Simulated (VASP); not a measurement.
CsH, 2 atoms in the cell. It takes space group Fm-3m (No. 225, cubic). The conventional cell has a = 6.376 Å, b = 6.376 Å, c = 6.376 Å, α = 90.00°, β = 90.00°, γ = 90.00°. Cs (site symmetry m-3m) has 6 H at 3.19 Å within 4.2 Å. H (site symmetry m-3m) has 6 Cs at 3.19 Å within 4.2 Å. 

```yaml
Program: VASP 6.6.1
Task: relaxation of cell and atoms
Functional: LDA
Potentials_or_basis: VASP PAW LDA potentials, release 64 (Cs_sv, H)
Cutoff: 500 eV
k_mesh: 6 × 6 × 6
Occupations: fermi-dirac, width 0.02 eV
Spin: no spin polarisation
Target_pressure: 5 GPa
Dipole_correction: no
Further_INCAR_settings: ALGO = Normal; EDIFF = 1e-07; IBRION = 2; EDIFFG = -0.01; NSW = 80; ISIF = 3
```

Potentials or basis: VASP PAW LDA potentials, release 64 (Cs_sv, H).

Launch:

```bash
$ cat potpaw_LDA.64/Cs_sv/POTCAR potpaw_LDA.64/H/POTCAR > POTCAR
$ mpirun -np 1 vasp_std > vasp.out
```

Hardware: 1 thread of Intel Xeon 8481C, with other jobs on the host.

How long does it take, and how much memory?

Run time: 52 s on 1 thread of Intel Xeon 8481C (shared host), peak memory 0.18 GiB. Counts: scf iterations 48, k points 16, ion steps 5.
